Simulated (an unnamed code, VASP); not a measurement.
## Two plane-wave programs on NaCl

```xyz
2
Lattice="0.0000 2.9450 3.0583 2.9450 0.0000 3.0583 2.9450 2.9450 0.0000" Properties=species:S:1:pos:R:3 pbc="T T T"
Na    0.0000    0.0000    0.0000
Cl    2.9450    2.9450    3.0583
```

Change from the starting cell: strain +0.040 along x and y, +0.080 along z, atoms carried along.

Alike in both runs: task single point; functional PBEsol; k mesh 8 × 8 × 8; occupations gaussian, width 0.05 eV; no spin polarisation.

|  | VASP | unnamed code |
| --- | --- | --- |
| version | VASP 6.6.1 | unnamed code |
| potentials or method | VASP PAW PBE potentials, release 64 (Na_pv, Cl) | scalar-relativistic, plane waves, PAW |
| plane-wave cutoff (eV) | 520 | 420 |
| valence electrons in the cell | 14 | 16 |

```tsv
	VASP	unnamed code	unnamed code less VASP
gap on the k mesh at the Fermi level (eV)	4.38	4.38	+0.002
least direct gap on the mesh (eV)	4.38	4.38	+0.002
pressure (GPa)	-3.1	-3.1	+0.01
traceless stress, the component that is largest in VASP (GPa)	-0.23	-0.22	+0.008
```

VASP's potentials were made for PBE, not for PBEsol. The functional is the same, so the differences come from potentials, cutoffs and numerics. VASP's potentials hold 14 valence electrons a cell and the unnamed code's 16, so a difference there can come from the potentials and not from the codes.

How long it took:

- unnamed code: 3.1 s of wall time on 1 thread (processor not recorded), started by `dft run input.yaml --threads 1 --pin off --max-ram 1228MiB --backend cpu --events-out ev --progress --plain --runs-dir out`.

Each run was timed once on a shared host, so it is rough. A time includes anything else that the run computed. The unnamed code was a development build.
